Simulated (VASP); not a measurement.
# Mg11Zn5S16 (P1) in VASP: single point with HSE06

Aim: the single point of Mg11Zn5S16 with HSE06.

Everything below comes from runs of VASP 6.6.1. Logs are shortened: lines on timing, memory, paths and dates and some standing lists are left out, and cuts for length are marked.

## (1) The cell of the first run

The typed cell holds 64 atoms: a = 11.118 Å, b = 11.118 Å, c = 11.118 Å, α = 90.00°, β = 90.00°, γ = 90.00°.

## (2) Single point, HSE06

File POSCAR:

```
Mg11Zn5S16
1.0
   11.1176610000      0.0000000000      0.0000000000
    0.0000000000     11.1176610000      0.0000000000
    0.0000000000      0.0000000000     11.1176610000
Zn Mg S
10 22 32
Direct
    0.0055580000      0.0025130000      0.0002480000
    0.0051470000      0.9989220000      0.4994990000
    0.4987950000      0.4939260000      0.0013100000
    0.2529990000      0.2462470000      0.9989330000
    0.2480980000      0.7559100000      0.5007960000
    0.2494750000      0.0023850000      0.2494050000
    0.2477740000      0.0021350000      0.7492830000
    0.7451300000      0.4971840000      0.2475180000
    0.4981000000      0.2509550000      0.2456660000
    0.4953030000      0.2497100000      0.7518530000
    0.9995120000      0.4982790000      0.0018050000
    0.9994690000      0.5013560000      0.4976980000
    0.4938030000      0.0048460000      0.9998290000
    0.4943600000      0.0020810000      0.4993310000
    0.4985560000      0.4989080000      0.4979490000
    0.2509580000      0.2452990000      0.4986700000
    0.2492590000      0.7535060000      0.0004420000
    0.7453840000      0.2510690000      0.0018170000
    0.7481450000      0.2495460000      0.4985200000
    0.7501370000      0.7482910000      0.0012610000
    0.7505930000      0.7501890000      0.4972350000
    0.2531340000      0.4983100000      0.2482290000
    0.2527410000      0.4979730000      0.7521500000
    0.7523190000      0.0014360000      0.2497460000
    0.7508680000      0.0017090000      0.7506470000
    0.7463350000      0.4981250000      0.7512110000
    0.0021030000      0.2465210000      0.2479950000
    0.0030310000      0.2447400000      0.7525140000
    0.0019030000      0.7533570000      0.2513130000
    0.0033690000      0.7556740000      0.7474350000
    0.4973870000      0.7483900000      0.2498970000
    0.4960650000      0.7500290000      0.7511720000
    0.1317530000      0.1213630000      0.1200450000
    0.1256520000      0.1164600000      0.6238130000
    0.1256400000      0.6255620000      0.1254930000
    0.1305230000      0.6291470000      0.6211690000
    0.6198850000      0.1277820000      0.1294860000
    0.6181690000      0.1297970000      0.6301610000
    0.6217910000      0.6148880000      0.1238770000
    0.6237410000      0.6260760000      0.6241390000
    0.3775260000      0.3682200000      0.1193180000
    0.3780210000      0.3692950000      0.6269500000
    0.3701600000      0.8800230000      0.1299200000
    0.3650400000      0.8768270000      0.6270650000
    0.8699940000      0.3768790000      0.1298010000
    0.8762450000      0.3734120000      0.6268240000
    0.8814510000      0.8806460000      0.1195780000
    0.8788720000      0.8805830000      0.6182250000
    0.3749170000      0.1268090000      0.3631850000
    0.3683610000      0.1284500000      0.8678850000
    0.3681110000      0.6305110000      0.3809010000
    0.3788390000      0.6204800000      0.8832300000
    0.8816440000      0.1202890000      0.3804980000
    0.8782370000      0.1219800000      0.8831970000
    0.8686960000      0.6203970000      0.3666930000
    0.8772450000      0.6254860000      0.8722660000
    0.1263990000      0.3736400000      0.3743890000
    0.1296680000      0.3692440000      0.8811380000
    0.1306460000      0.8815880000      0.3777920000
    0.1266540000      0.8852920000      0.8747430000
    0.6218490000      0.3733170000      0.3650700000
    0.6141700000      0.3725550000      0.8744390000
    0.6234730000      0.8764850000      0.3742390000
    0.6227670000      0.8764390000      0.8769650000
```

File INCAR.step1:

```
PREC = Accurate
ENCUT = 520
EDIFF = 1E-5
ISMEAR = -1
SIGMA = 0.05
LREAL = Auto
LASPH = T
NELM = 60
ALGO = Normal
ISIF = 2
LWAVE = T
LCHARG = F
NBANDS = 216
GGA = PE
LUSENCCL = F
```

File INCAR.step2:

```
PREC = Accurate
ENCUT = 520
EDIFF = 1E-6
ISMEAR = -1
SIGMA = 0.05
LREAL = Auto
LASPH = T
NELM = 60
ALGO = Normal
ISIF = 2
LWAVE = F
LCHARG = F
GGA = PE
LHFCALC = T
HFSCREEN = 0.2079
PRECFOCK = Fast
NBANDS = 216
ISTART = 1
LUSENCCL = F
```

File KPOINTS:

```
regular mesh
0
Gamma
  1 1 1
```

Potentials or basis: VASP PAW PBE potentials, release 64 (Zn, Mg, S).

Command:

```bash
$ cat potpaw_PBE.64/Zn/POTCAR potpaw_PBE.64/Mg/POTCAR potpaw_PBE.64/S/POTCAR > POTCAR
$ cp INCAR.step1 INCAR
$ mpirun -np 1 vasp_gam > vasp.out
$ cp INCAR.step2 INCAR
$ mpirun -np 1 vasp_gam > vasp.out
```

OUTCAR:

```text
PREC = Accurate
   ENCUT = 520
   EDIFF = 1E-6
   ISMEAR = -1
   LREAL = Auto
   LASPH = T
   NELM = 60
   ISIF = 2
   GGA = PE
   LHFCALC = T
   HFSCREEN = 0.2079
   PRECFOCK = Fast
   ISTART = 1

 ion  position               nearest neighbor table
   1  0.006  0.003  0.000-  60 2.34  54 2.34  33 2.34  47 2.35
   2  0.005  0.999  0.499-  34 2.33  48 2.33  53 2.34  59 2.34
   3  0.499  0.494  0.001-  62 2.34  52 2.34  41 2.34  39 2.35
   4  0.253  0.246  0.999-  58 2.34  50 2.34  41 2.36  33 2.36
   5  0.248  0.756  0.501-  44 2.34  36 2.34  51 2.35  59 2.35
   6  0.249  0.002  0.249-  43 2.33  49 2.34  33 2.35  59 2.36
[... 56 lines left out ...]
  63  0.623  0.876  0.374-  21 2.42  24 2.43  31 2.43  14 2.44
  64  0.623  0.876  0.877-  32 2.43  25 2.44  20 2.44  13 2.44

  LATTYP: Found a simple cubic cell.
 ALAT       =    11.1176610000

  Lattice vectors:

 A1 = (  11.1176610000,   0.0000000000,   0.0000000000)
 A2 = (   0.0000000000,  11.1176610000,   0.0000000000)
 A3 = (   0.0000000000,   0.0000000000,  11.1176610000)

Analysis of symmetry for initial positions (statically):
=====================================================================
 Subroutine PRICEL returns:
 Original cell was already a primitive cell.

 Routine SETGRP: Setting up the symmetry group for a
 simple cubic supercell.

 Subroutine GETGRP returns: Found  1 space group operations
 (whereof  1 operations were pure point group operations)
 out of a pool of 48 trial point group operations.

The static configuration has the point symmetry C_1 .

Analysis of symmetry for dynamics (positions and initial velocities):
=====================================================================
 Subroutine PRICEL returns:
 Original cell was already a primitive cell.

 Routine SETGRP: Setting up the symmetry group for a
 simple cubic supercell.

 Subroutine GETGRP returns: Found  1 space group operations
 (whereof  1 operations were pure point group operations)
 out of a pool of 48 trial point group operations.

The dynamic configuration has the point symmetry C_1 .

 Subroutine INISYM returns: Found  1 space group operations
 (whereof  1 operations are pure point group operations),
 and found     1 'primitive' translations

[... 202 lines left out ...]
   POTIM  = 0.5000    time-step for ionic-motion
   TEBEG  =    0.0;   TEEND  =   0.0 temperature during run
   PSTRESS=    0.0 pullay stress
   NELECT =     356.0000    total number of electrons
   NUPDOWN=      -1.0000    fix difference up-down
   EMIN   =  10.00;   EMAX   =-10.00  energy-range for DOS
   EFERMI =   0.00;   METHOD = LEGACY
   ISMEAR =    -1;   SIGMA  =   0.05  broadening in eV -4-tet -1-fermi 0-gaus
   EFERMI_NEDOS =   21; number of points for ismear=-14 and -15
   IALGO  =     38    algorithm
   IMIX   =      1    mixing-type and parameters
     AMIX     =   0.40;   BMIX     =  1.00
     AMIX_MAG =   1.60;   BMIX_MAG =  1.00
  volume/ion in A,a.u.               =      21.47       144.90
  Fermi-wavevector in a.u.,A,eV,Ry     =   1.043626  1.972166 14.818846  1.089154
  Thomas-Fermi vector in A             =   2.178343
   LORBIT       =      0    0 simple, 1 ext, 2 COOP (PROOUT), +10 PAW based schemes
   GGA     = PE    functional components
   LHFCALC =     T    Hartree Fock is set to
   PRECFOCK=fast      Normal, Fast or Accurate (Low or Medium for compatibility)
   ENCUT4O =  -1.0   cutoff for four orbital integrals eV
   NKREDX  =     1    reduce k-point grid by
   NKREDY  =     1    reduce k-point grid by
   NKREDZ  =     1    reduce k-point grid by
   AEXX    =    0.2500 exact exchange contribution
   HFSCREEN=    0.2079 screening length (either q_TF or 0.3 A-1)
   HFSCREENC=   0.2079 screening length for correlation (either q_TF or 0.3 A-1)
   ENCUTFOCK=  -1.0 apply spherical cutoff to Coloumb kernel
   IVDW    =     0    specifies the selected vdW correction
   LEPSILON=     F    determine dielectric tensor
   LRPA    =     F    only Hartree local field effects (RPA)
 non-spin polarized calculation
  energy-cutoff  :      520.00
  volume of cell :     1374.17
 maximum number of plane-waves:     18561
 NGX is ok and might be reduce to    84

 number of electron     356.0000040 magnetization

 Free energy of the ion-electron system (eV)
  ---------------------------------------------------
  ext. energy  EPLUGINS =         0.00000000
  ---------------------------------------------------
  free energy    TOTEN  =      -299.40065962 eV

  energy without entropy =     -299.40065962  energy(sigma->0) =     -299.40065962

 E-fermi :   2.0636     XC(G=0):  -7.3298

 val. band max:        0.8105770641   @ k =   0.0000   0.0000   0.0000
 cond. band min:       4.9128577801   @ k =   0.0000   0.0000   0.0000
 fundamental gap:      4.1022807160
 Fermi energy:         2.0635864070

 k-point     1 :       0.0000    0.0000    0.0000
  band No.  band energies     occupation
      1     -12.3812      2.00000
      2     -12.0149      2.00000
      3     -11.9337      2.00000
      4     -11.8817      2.00000
      5     -11.8178      2.00000
      6     -11.7623      2.00000
[... 182 lines left out ...]
    189       6.7817      0.00000
    190       6.7968      0.00000
 [bands above 190 left out]

------------------------ aborting loop because EDIFF is reached ----------------------------------------

  FORCE on cell =-STRESS in cart. coord.  units (eV):
  Direction    XX          YY          ZZ          XY          YZ          ZX
  --------------------------------------------------------------------------------------
  -------------------------------------------------------------------------------------
  Total        9.2206305      9.2991372      9.0823037     -0.3605609     -0.0620937     -0.1065594
  in kB       10.7505559     10.8420887     10.5892773     -0.4203866     -0.0723966     -0.1242402
  external PRESSURE =      10.7273073 kB  Pullay stress =       0.0000000 kB

 VOLUME and BASIS-vectors are now :
 -----------------------------------------------------------------------------
  energy-cutoff  :      520.00
  volume of cell :     1374.17
      direct lattice vectors                 reciprocal lattice vectors
    11.117661000  0.000000000  0.000000000     0.089946977  0.000000000  0.000000000
     0.000000000 11.117661000  0.000000000     0.000000000  0.089946977  0.000000000
     0.000000000  0.000000000 11.117661000     0.000000000  0.000000000  0.089946977

 POSITION                                       TOTAL-FORCE (eV/Angst)
 -----------------------------------------------------------------------------------
      0.06179      0.02794      0.00276        -0.009574     -0.009354     -0.002072
      0.05722     11.10568      5.55326        -0.004599     -0.006372     -0.011073
      5.54543      5.49130      0.01456        -0.007012      0.004351     -0.002274
      2.81276      2.73769     11.10580        -0.012127     -0.003512      0.004609
      2.75827      8.40395      5.56768        -0.008735     -0.004418     -0.011422
      2.77358      0.02652      2.77280        -0.022126     -0.005947     -0.000364
[... 56 lines left out ...]
      6.93156      9.74446      4.16066         0.003516     -0.012567     -0.007181
      6.92371      9.74395      9.74980        -0.000194     -0.006981     -0.009332
 -----------------------------------------------------------------------------------
    total drift:                                0.002498     -0.008925     -0.003613

  FREE ENERGIE OF THE ION-ELECTRON SYSTEM (eV)
  ---------------------------------------------------
  free  energy   TOTEN  =      -299.4006596244 eV

  energy  without entropy=     -299.4006596244  energy(sigma->0) =     -299.40065962
```

Wall time 5.5 min (1 × NVIDIA H100 80GB with 1 thread of Intel Xeon Platinum 8481C at 2.70GHz (Sapphire Rapids), shared host); peak memory 1.7 GiB.

What came out:

```yaml
Free_energy: -299.4007 eV
Pressure: 1.1 GPa
Largest_force: 0.258 eV/Å
Band_gap_on_the_k_mesh: 4.10 eV
```

Forces on the atoms (eV/Å):
```
Zn  -0.010 -0.009 -0.002
Zn  -0.005 -0.006 -0.011
Zn  -0.007  0.004 -0.002
Zn  -0.012 -0.004  0.005
Zn  -0.009 -0.004 -0.011
Zn  -0.022 -0.006  0.000
Zn   0.005 -0.011  0.004
Zn  -0.003  0.004 -0.001
Zn  -0.011  0.000  0.000
Zn   0.002 -0.012 -0.004
Mg   0.008  0.004  0.001
Mg   0.006 -0.004  0.008
Mg   0.015 -0.006  0.001
Mg   0.009  0.009  0.007
Mg   0.002  0.003  0.007
Mg   0.005  0.011 -0.001
Mg   0.009 -0.005  0.005
Mg   0.012 -0.005  0.001
Mg   0.005  0.004  0.013
Mg   0.001  0.009 -0.001
Mg  -0.002  0.004  0.004
Mg  -0.006  0.004  0.008
Mg   0.000  0.005  0.002
Mg   0.000  0.004  0.002
Mg  -0.005  0.007  0.006
Mg   0.011  0.004  0.000
Mg   0.008  0.011  0.010
Mg   0.000  0.014  0.000
Mg  -0.001 -0.001 -0.009
Mg   0.002 -0.005  0.008
Mg   0.005  0.009  0.005
Mg   0.007  0.008  0.007
S   -0.115  0.122  0.127
S   -0.004  0.252  0.008
S   -0.005 -0.003 -0.005
S   -0.129 -0.124  0.114
S    0.131 -0.124 -0.129
S    0.127 -0.130 -0.135
S    0.006  0.248  0.004
S    0.001 -0.012 -0.002
S   -0.113  0.127  0.124
S   -0.127  0.129 -0.128
S    0.124 -0.133 -0.132
S    0.251 -0.009  0.002
S    0.128 -0.121 -0.130
S   -0.013 -0.002 -0.014
S   -0.132 -0.132  0.130
S   -0.128 -0.130  0.125
S    0.000 -0.003  0.258
S    0.123 -0.113  0.122
S    0.131 -0.136 -0.134
S   -0.129  0.132 -0.135
S   -0.135  0.126 -0.134
S   -0.129  0.117 -0.135
S    0.123  0.129  0.134
S   -0.016 -0.007  0.008
S   -0.007 -0.001 -0.008
S   -0.128  0.129 -0.125
S   -0.111 -0.117 -0.112
S   -0.005 -0.248 -0.001
S    0.003  0.006  0.255
S    0.255  0.008  0.001
S    0.004 -0.013 -0.007
S    0.000 -0.007 -0.009
```

Caveat: the k points lie up to 0.57 Å⁻¹ apart; the PAW data sets were made with another functional, which shifts forces and pressure a little.
